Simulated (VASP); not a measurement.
# MgS (I-4m2) in VASP: G0W0 quasiparticle levels with PBE

Aim: the G0W0 quasiparticle levels of MgS with PBE.

All numbers are computed with VASP 6.6.1; they aren't measurements. Logs are shortened: lines on timing, memory, paths and dates and some standing lists are left out, and cuts for length are marked.

## (1) The cell of the first run

It takes space group I-4m2 (No. 119, tetragonal). Conventional cell: a = 4.003 Å, b = 4.003 Å, c = 5.832 Å, α = 90.00°, β = 90.00°, γ = 90.00°. Within 3.3 Å of Mg (site symmetry -4m2) lie 4 S at 2.48 Å. Within 3.3 Å of S (site symmetry -4m2) lie 4 Mg at 2.48 Å.

## (2) G0W0 quasiparticle levels, PBE

File POSCAR:

```
MgS
1.0
    0.0000000000      2.8308768412      2.9158031465
    2.8308768412      0.0000000000      2.9158031465
    2.8308768412      2.8308768412      0.0000000000
Mg S
1 1
Direct
    0.0000000000      0.0000000000      0.0000000000
    0.2500000000      0.2500000000      0.2500000000
```

File INCAR.step1:

```
SYSTEM = MgS
ALGO = Normal
EDIFF = 1E-8
ENCUT = 500
GGA = PE
ISMEAR = 0
LASPH = .True.
LCHARG = .False.
LREAL = .False.
LWAVE = .True.
NELM = 100
PREC = Accurate
SIGMA = 0.01
```

File INCAR.step2:

```
SYSTEM = MgS
ALGO = Exact
EDIFF = 1E-8
ENCUT = 500
GGA = PE
ISMEAR = 0
ISTART = 1
LASPH = .True.
LCHARG = .False.
LOPTICS = .True.
LREAL = .False.
LWAVE = .True.
NBANDS = 198
NELM = 1
PREC = Accurate
SIGMA = 0.01
```

File INCAR.step3:

```
SYSTEM = MgS
ALGO = EVGW0
EDIFF = 1E-8
ENCUT = 500
ENCUTGW = 150.0
GGA = PE
ISMEAR = 0
ISTART = 1
LASPH = .True.
LCHARG = .False.
LREAL = .False.
LWAVE = .False.
NBANDS = 198
NBANDSGW = 12
NELMGW = 1
NOMEGA = 96
OMEGAMAX = 20
PREC = Accurate
PRECFOCK = Fast
SIGMA = 0.01
```

File KPOINTS:

```
k-points
0
Gamma
  4 4 4
  0 0 0
```

Potentials or basis: VASP PAW PBE potentials, release 64 (Mg_GW, S_GW).

Command:

```sh
$ cat potpaw_PBE.64/Mg_GW/POTCAR potpaw_PBE.64/S_GW/POTCAR > POTCAR
$ cp INCAR.step1 INCAR
$ mpirun -np 1 vasp_std > vasp.out
$ cp INCAR.step2 INCAR
$ mpirun -np 1 vasp_std > vasp.out
$ cp INCAR.step3 INCAR
$ mpirun -np 1 vasp_std > vasp.out
```

OUTCAR:

```text
SYSTEM = MgS
   EDIFF = 1E-8
   ENCUT = 500
   ENCUTGW = 150.0
   GGA = PE
   ISMEAR = 0
   ISTART = 1
   LASPH = .True.
   LREAL = .False.
   NELMGW = 1
   PREC = Accurate
   PRECFOCK = Fast

 ion  position               nearest neighbor table
   1  0.000  0.000  0.000-
   2  0.250  0.250  0.250-

  LATTYP: Found a body centered tetragonal cell.
 ALAT       =     4.0034644222
 C/A-ratio  =     1.4566399693

  Lattice vectors:

 A1 = (  -2.8308768412,   0.0000000000,   2.9158031465)
 A2 = (   2.8308768412,   0.0000000000,   2.9158031465)
 A3 = (   0.0000000000,   2.8308768412,  -2.9158031465)

Analysis of symmetry for initial positions (statically):
=====================================================================
 Subroutine PRICEL returns:
 Original cell was already a primitive cell.

 Routine SETGRP: Setting up the symmetry group for a
 body centered tetragonal supercell.

 Subroutine GETGRP returns: Found  8 space group operations
 (whereof  8 operations were pure point group operations)
 out of a pool of 16 trial point group operations.

The static configuration has the point symmetry D_2d.

Analysis of symmetry for dynamics (positions and initial velocities):
=====================================================================
 Subroutine PRICEL returns:
 Original cell was already a primitive cell.

 Routine SETGRP: Setting up the symmetry group for a
 body centered tetragonal supercell.

 Subroutine GETGRP returns: Found  8 space group operations
 (whereof  8 operations were pure point group operations)
 out of a pool of 16 trial point group operations.

The dynamic configuration has the point symmetry D_2d.

 Subroutine INISYM returns: Found  8 space group operations
 (whereof  8 operations are pure point group operations),
 and found     1 'primitive' translations

----------------------------------------------------------------------------------------

                                     Primitive cell
[... 77 lines left out ...]
   ENCUT  =  500.0 eV  36.75 Ry    6.06 a.u.   7.41  7.41  7.30*2*pi/ulx,y,z
   NELM   =     60;   NELMIN=  2; NELMDL=  0     # of ELM steps
   EDIFF  = 0.1E-07   stopping-criterion for ELM
   LREAL  =      F    real-space projection
   EDIFFG = 0.1E-06   stopping-criterion for IOM
   NSW    =      0    number of steps for IOM
   IBRION =     -1    ionic relax: 0-MD 1-quasi-New 2-CG
   NFREE  =      0    steps in history (QN), initial steepest desc. (CG)
   ISIF   =      0    stress and relaxation
   ISYM   =      3    0-nonsym 1-usesym 2-fastsym
   POTIM  = 0.5000    time-step for ionic-motion
   TEBEG  =    0.0;   TEEND  =   0.0 temperature during run
   PSTRESS=    0.0 pullay stress
   NELECT =       8.0000    total number of electrons
   NUPDOWN=      -1.0000    fix difference up-down
   EMIN   =  10.00;   EMAX   =-10.00  energy-range for DOS
   EFERMI =   0.00;   METHOD = LEGACY
   ISMEAR =     0;   SIGMA  =   0.01  broadening in eV -4-tet -1-fermi 0-gaus
   EFERMI_NEDOS =   21; number of points for ismear=-14 and -15
   IALGO  =     38    algorithm
   IMIX   =      4    mixing-type and parameters
     AMIX     =   0.40;   BMIX     =  1.00
     AMIX_MAG =   1.60;   BMIX_MAG =  1.00
  volume/ion in A,a.u.               =      23.37       157.69
  Fermi-wavevector in a.u.,A,eV,Ry     =   0.908995  1.717751 11.242109  0.826272
  Thomas-Fermi vector in A             =   2.032987
   LORBIT       =      0    0 simple, 1 ext, 2 COOP (PROOUT), +10 PAW based schemes
   GGA     = PE    functional components
   LHFCALC =     T    Hartree Fock is set to
   PRECFOCK=fast      Normal, Fast or Accurate (Low or Medium for compatibility)
   ENCUT4O =  -1.0   cutoff for four orbital integrals eV
   NKREDX  =     1    reduce k-point grid by
   NKREDY  =     1    reduce k-point grid by
   NKREDZ  =     1    reduce k-point grid by
   AEXX    =    1.0000 exact exchange contribution
   HFSCREEN=    0.0000 screening length (either q_TF or 0.3 A-1)
   HFSCREENC=   0.0000 screening length for correlation (either q_TF or 0.3 A-1)
   ENCUTFOCK=  -1.0 apply spherical cutoff to Coloumb kernel
   IVDW    =     0    specifies the selected vdW correction
   LEPSILON=     F    determine dielectric tensor
   LRPA    =     F    only Hartree local field effects (RPA)
   LRPAFORCE           =     F    calculate RPA forces
   ENCUTGW             = 150.0    cutoff for response function in eV
   ENCUTGWSOFT         = 120.0    soft cutoff for Coulomb kernel in GW response function in eV
   ENCUTLF             =  -1.0    cutoff for local field effects
   NELMGW              =     1    number of iterations in solving QP/BSE equation
   NELMHF              =     1    number of iterations in the inner HF iteration
   NKREDLFX            =     1    NKREDLFY  =   1   NKREDLFZ  =   1
 non-spin polarized calculation
 Gauss-broadening in eV      SIGMA  =   0.01
  energy-cutoff  :      500.00
  volume of cell :       46.73
 maximum number of plane-waves:      1211
 NGX is ok and might be reduce to    30
   NGX = 15   NGY = 15   NGZ = 15
 maximum number of plane-waves:       200
 NGX is ok and might be reduce to    18

 QP shifts <psi_nk| G(iteration)W_0 |psi_nk>: iteration 1
 for sc-GW calculations column KS-energies equals QP-energies in previous step
 and V_xc(KS)=  KS-energies - (<T + V_ion + V_H > + <T+V_H+V_ion>^1  + <V_x>^1)

 k-point   1 :       0.0000    0.0000    0.0000
  band No.  KS-energies  QP-energies   sigma(KS)   V_xc(KS)     V^pw_x(r,r')   Z            occupation Imag(sigma)

      1     -10.2685     -11.1854     -14.1104     -12.8467     -20.8733       0.7256       2.0000       1.3316
      2       0.8521      -0.3637     -14.4651     -12.8653     -16.1195       0.7600       2.0000       0.0333
      3       0.9336      -0.2806     -14.4700     -12.8711     -16.1228       0.7594       2.0000       0.0325
      4       0.9336      -0.2806     -14.4700     -12.8711     -16.1228       0.7594       2.0000       0.0325
      5       4.2084       4.6416      -7.6684      -8.2089      -4.2780       0.8016       0.0000      -0.0566
      6       8.7339       9.4985      -7.7442      -8.7211      -3.7852       0.7826       0.0000      -0.0757
      7       8.7555       9.5205      -7.6928      -8.6717      -3.7260       0.7815       0.0000      -0.0766
      8       8.7555       9.5205      -7.6928      -8.6717      -3.7260       0.7815       0.0000      -0.0766
      9      11.3553      12.1661      -8.2563      -9.3134      -3.8604       0.7670       0.0000      -0.1190
     10      11.8464      12.6708      -8.3611      -9.4423      -3.8706       0.7626       0.0000      -0.1342
     11      14.2103      14.3631      -6.4699      -6.6683      -1.5041       0.7698       0.0000      -0.4327
     12      14.3734      14.6436      -6.2586      -6.6172      -1.4014       0.7535       0.0000      -0.3147
[... 180 lines left out ...]
      1      -9.4021     -10.1271     -14.7681     -13.6871     -21.3586       0.6707       2.0000       1.0257
      2      -1.3213      -2.6507     -12.8547     -11.0533     -15.0870       0.7380       2.0000       0.0608
      3      -0.8507      -2.2185     -13.0825     -11.2415     -15.1669       0.7430       2.0000       0.0526
      4      -0.3718      -1.6851     -13.1996     -11.4517     -15.0796       0.7514       2.0000       0.0426
      5       6.2999       6.6930      -7.5064      -8.0024      -3.9801       0.7925       0.0000      -0.0642
      6       8.5247       9.4270      -8.7767      -9.9457      -4.7201       0.7719       0.0000      -0.0805
      7       8.9359       9.4933      -7.8264      -8.5372      -3.9293       0.7841       0.0000      -0.0767
      8       9.0807       9.6417      -7.1878      -7.9142      -2.9999       0.7723       0.0000      -0.0923
      9      13.3781      13.9177      -8.2259      -8.9731      -2.9251       0.7221       0.0000      -0.3042
     10      14.6186      15.0027      -8.1828      -8.7065      -2.9192       0.7335       0.0000      -0.3870
     11      14.6848      15.6530      -9.8831     -11.1978      -4.5209       0.7364       0.0000      -0.3208
     12      15.9390      16.7649      -9.2659     -10.3489      -3.7852       0.7626       0.0000      -0.5115
```

Run time: 4.5 min. Hardware: 1 thread of AMD EPYC 9R45 (Zen 5), shared host; peak memory 0.59 GiB.

Results:

```
Quasiparticle gap                                   : 4.92 eV
Least direct quasiparticle gap                      : 4.92 eV
Band gap of the starting levels on the mesh         : 3.27 eV
Least direct gap of the starting levels on the mesh : 3.27 eV
```

Caveat: the k points lie up to 0.48 Å⁻¹ apart; bands, screening cutoff and mesh are small and nothing is extrapolated, so the quasiparticle values aren't converged; the structure was generated, so it needn't be the stable form of MgS.
